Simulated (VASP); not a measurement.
## Ge2BiP3: relaxation of cell and atoms with PBE

The system is Ge2BiP3.

```
CELL_PARAMETERS angstrom
4.64423 0.00000 0.00000
-2.32211 4.02202 0.00000
0.00000 0.00000 5.68799
ATOMIC_POSITIONS crystal
Ge 0.66667 0.33333 0.33333
Ge 0.33333 0.66667 0.66667
Bi 0.00000 0.00000 0.00000
P 0.66667 0.33333 0.83333
P 0.33333 0.66667 0.16667
P 0.00000 0.00000 0.50000
```

| Property | Result |
| --- | --- |
| Program | VASP 6.6.1 |
| Task | relaxation of cell and atoms |
| Functional | PBE |
| Potentials or basis | VASP PAW PBE potentials, release 64 (Ge_d, Bi_d, P) |
| Cutoff | 600 eV |
| k mesh | 6 × 6 × 4 |
| Occupations | gaussian, width 0.1 eV |
| Spin | no spin polarisation |
| Dipole correction | no |
| Further INCAR settings | ALGO = Normal; EDIFF = 1e-06; IBRION = 2; EDIFFG = -0.04; NSW = 90; ISIF = 3 |

The relaxed volume is 19.57 Å³/atom, the relaxed cell is a = 4.580 Å, b = 4.580 Å, c = 6.464 Å, α = 90.00°, β = 90.00°, γ = 120.00° and the space group after relaxing (to 0.1 Å) is P-3m1 (No. 164). The energy gained by relaxing is 139.9 meV/atom and the ionic steps are 20. The pressure after relaxing is 0.0 GPa and the largest force after relaxing is 0.039 eV/Å. The band gap on the k mesh is zero (bands 29 and 30 overlap by 2.44 eV).

Forces in eV/Å, atoms in the order of the input:
```
Ge   0.000  0.000 -0.016
Ge   0.000  0.000  0.016
Bi   0.000  0.000  0.000
P    0.000  0.000 -0.039
P    0.000  0.000  0.039
P    0.000  0.000  0.000
```

Stress tensor (GPa, compression positive):
```
 0.02  0.00  0.00
 0.00  0.02  0.00
 0.00  0.00 -0.07
```

Step by step:
| step | energy change (eV) | largest force (eV/Å) | pressure (GPa) | volume (Å³) |
| --- | --- | --- | --- | --- |
| 1 | 0.0000 | 0.7084 | 7.21 | 106.25 |
| 2 | -0.2516 | 0.6152 | -1.84 | 118.98 |
| 3 | -0.2580 | 0.6315 | -0.75 | 117.05 |
| 4 | -0.3325 | 0.7346 | -0.90 | 116.98 |
| 5 | -0.5545 | 0.5300 | -0.62 | 116.76 |
| 6 | -0.4792 | 1.1582 | 2.89 | 116.32 |
| 7 | -0.6389 | 0.1758 | 0.04 | 116.62 |
| 8 | -0.6503 | 0.0776 | 0.59 | 116.54 |
| 9 | -0.7055 | 0.2582 | 0.23 | 117.70 |
| 10 | -0.7486 | 0.5517 | -0.13 | 119.47 |
| 11 | -0.8263 | 0.1239 | -0.88 | 119.80 |
| 12 | -0.8263 | 0.1229 | -0.89 | 119.80 |
| 13 | -0.8326 | 0.1548 | 0.53 | 117.24 |
| 14 | -0.8331 | 0.1502 | 0.29 | 117.80 |
| 15 | -0.8330 | 0.1475 | 0.12 | 117.95 |
| 16 | -0.8331 | 0.1463 | 0.20 | 117.88 |
| 17 | -0.8365 | 0.0924 | 0.02 | 117.79 |
| 18 | -0.8382 | 0.0489 | -0.10 | 117.68 |
| 19 | -0.8383 | 0.0610 | -0.06 | 117.66 |
| 20 | -0.8394 | 0.0387 | -0.01 | 117.42 |

Final structure:
```cif
data_structure
_symmetry_space_group_name_H-M 'P 1'
_symmetry_Int_Tables_number 1
_cell_length_a 4.5799
_cell_length_b 4.5799
_cell_length_c 6.4640
_cell_angle_alpha 90.000
_cell_angle_beta 90.000
_cell_angle_gamma 120.000
_cell_volume 117.42
loop_
_atom_site_label
_atom_site_type_symbol
_atom_site_fract_x
_atom_site_fract_y
_atom_site_fract_z
_atom_site_occupancy
Ge1 Ge 0.66667 0.33333 0.37304 1
Ge2 Ge 0.33333 0.66667 0.62696 1
Bi1 Bi 0.00000 0.00000 0.00000 1
P1 P 0.66667 0.33333 0.77689 1
P2 P 0.33333 0.66667 0.22311 1
P3 P 0.00000 0.00000 0.50000 1
```

Levels at points of the mesh, in eV from the Fermi level:
```
           k point  band 27  band 28  band 29  band 30  band 31  band 32
(0.00, 0.00, 0.00)    -1.84    -1.84    -1.47    -1.08     0.40     0.40
(0.50, 0.00, 0.00)    -1.99     0.34     0.58     0.97     2.41     3.12
(0.00, 0.00, 0.50)    -2.41    -2.00    -2.00    -1.61    -1.61     0.96
(0.50, 0.00, 0.50)    -1.41     0.32     0.41     0.81     1.35     1.92
```

Run time: 20 min on 1 thread of Intel(R) Xeon(R) Platinum 8488C (Sapphire Rapids) (shared host), peak memory 0.33 GiB.

Caveat: spin-orbit coupling is left out, which moves the levels of the heavy elements.
